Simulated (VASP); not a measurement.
Wanted: the native input for a VASP 6.6.1 run.

```yaml
Task: single point
Functional: PBE
Dispersion: D3(BJ)
Potentials_or_basis: VASP PAW PBE potentials, release 64 (Ta_pv, Se, Te)
Cutoff: 400 eV
k_mesh: 15 × 15 × 1
Occupations: gaussian, width 0.1 eV
Spin: no spin polarisation
Dipole_correction: yes
Further_INCAR_settings: ALGO = Normal; EDIFF = 1e-06; NBANDS = 18; NELMDL = -8
```

The structure of TaTeSe lies in POSCAR:

```
TaTeSe
1.0
    3.4070000000      0.0000000000      0.0000000000
   -1.7035000000      2.9505485507      0.0000000000
    0.0000000000      0.0000000000     32.0000000000
Ta Se Te
1 1 1
Direct
    0.0000000000      0.0000000000      0.5030812071
    0.3333333333      0.6666666667      0.5521685840
    0.6666666667      0.3333333333      0.4446685840
```

One way to write it, as run:

INCAR

```
ALGO     = Normal         # electronic algorithm
DIPOL    = 0.5 0.5 0.500
EDIFF    = 1E-6           # SCF threshold, eV
ENCUT    = 400            # plane-wave cutoff, eV
GGA      = PE             # functional
GGA_COMPAT= False        
IDIPOL   = 3            
ISIF     = 2              # what is computed and relaxed
ISMEAR   = 0              # smearing method
IVDW     = 12             # dispersion correction
LASPH    = True           # aspherical terms in the spheres
LCHARG   = False          # write CHGCAR
LDIPOL   = True         
LREAL    = False          # projectors in reciprocal space
LWAVE    = False          # write WAVECAR
NBANDS   = 18             # bands
NELM     = 120            # most SCF steps
NELMDL   = -8           
PREC     = Accurate       # precision mode
SIGMA    = 0.1            # smearing width, eV
```

KPOINTS

```
k-points
0
Gamma
  15 15 1
```

Potentials or basis: VASP PAW PBE potentials, release 64 (Ta_pv, Se, Te).

Launch:

```sh
$ cat potpaw_PBE.64/Ta_pv/POTCAR potpaw_PBE.64/Se/POTCAR potpaw_PBE.64/Te/POTCAR > POTCAR
$ mpirun -np 1 vasp_std > vasp.out
```

Results of the run:

The largest force is 1.548 eV/Å. The band gap on the k mesh is zero (an odd number of electrons rules out a gap without spin polarisation) and the dispersion energy per atom is -0.373 eV.

Caveat: spin-orbit coupling is left out, which moves the levels of the heavy elements; an odd number of electrons without spin polarisation forces a metal; a magnetic or distorted state may lie lower.

Run time: 3.6 min on 1 thread of Intel(R) Xeon(R) Processor (Emerald Rapids) (shared host), peak memory 0.43 GiB.
